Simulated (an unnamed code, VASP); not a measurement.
## ZnC in VASP and in the unnamed code

```xyz
2
Lattice="0.0000 2.1943 2.1943 2.1943 0.0000 2.1943 2.1943 2.1943 0.0000" Properties=species:S:1:pos:R:3 pbc="T T T"
Zn    0.0000    0.0000    0.0000
C     2.1943    2.1943    2.1943
```

Alike in both runs: task relaxation of cell and atoms; functional PBE; k mesh 22 × 22 × 22; occupations gaussian, width 0.1 eV; no spin polarisation.

```csv
,VASP,unnamed code
version,VASP 6.6.1,unnamed code
potentials or method,"VASP PAW PBE potentials, release 64 (Zn, C)","scalar-relativistic, plane waves, PAW"
plane-wave cutoff (eV),600,420
valence electrons in the cell,16,16
```

```csv
,VASP,unnamed code,unnamed code less VASP
"gap on the k mesh at the Fermi level, each at its own relaxed structure (eV)",none,none,-
relaxed volume (Å³/atom),10.63,10.57,-0.060
relaxed length of the cell vector where the two differ most in proportion (Å),3.109,3.104,-0.0058
```

A gap of «none» marks a metal or a gap that the smearing closes.

How long it took:

|  | VASP | unnamed code |
| --- | --- | --- |
| wall time | not given | 25 s |
| run on | 1 core | 1 thread |
| processor | Intel Xeon 6975P-C (Granite Rapids) | Intel Xeon Platinum 8259CL (Skylake/Cascade Lake) |
| launch command | `mpirun -np 1 vasp_std > vasp.out` | `dft run input.yaml --threads 1 --pin off --max-ram 2560MiB --backend cpu --events-out ev --progress --plain --runs-dir out` |

Each time is that of a single run on a host shared with other jobs, which can slow it. The unnamed code's time covers its whole relaxation, of 3 steps. The unnamed code was a development build.
